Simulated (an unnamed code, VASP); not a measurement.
# ZnO in VASP and in the unnamed code

```xyz
4
Lattice="3.2493 0.0000 0.0000 -1.6247 2.8140 0.0000 0.0000 0.0000 5.2057" Properties=species:S:1:pos:R:3 pbc="T T T"
Zn    0.0000    1.8760    2.6029
Zn    1.6247    0.9380    0.0000
O     1.6247    0.9380    1.9730
O     0.0000    1.8760    4.5759
```

Alike in both runs: task relaxation of cell and atoms; functional PBE; k mesh 9 × 9 × 6; no spin polarisation.

|  | VASP | unnamed code |
| --- | --- | --- |
| version | VASP 6.6.1 | unnamed code |
| potentials or method | VASP PAW PBE potentials, release 64 (Zn, O) | scalar-relativistic, plane waves, PAW |
| plane-wave cutoff (eV) | 800 | 420 |
| occupations | gaussian, width 0.01 eV | fixed |
| valence electrons in the cell | 36 | 36 |

|  | VASP | unnamed code | unnamed code less VASP |
| --- | --- | --- | --- |
| gap on the k mesh at the Fermi level, each at its own relaxed structure (eV) | 0.72 | 0.74 | +0.023 |
| relaxed volume (Å³/atom) | 12.41 | 12.33 | -0.081 |
| relaxed length of the cell vector where the two differ most in proportion (Å) | 5.306 | 5.293 | -0.0123 |

Time and hardware:

|  | VASP | unnamed code |
| --- | --- | --- |
| wall time | not given | 8.5 s |
| run on | 8 cores (one MPI rank each) | 16 threads |
| processor | AMD EPYC 7R13 (Zen 3) | Arm Neoverse N1 |
| launch command | `mpirun -np 8 vasp_std > vasp.out` | `dft run input.yaml --threads 16 --pin off --max-ram 24576MiB --backend cpu --events-out ev --progress --plain --runs-dir out` |

Each time is that of a single run on a host shared with other jobs, which can slow it. The unnamed code's time covers its whole relaxation, of 8 steps. The unnamed code was a development build. These times show the scale of the cost.
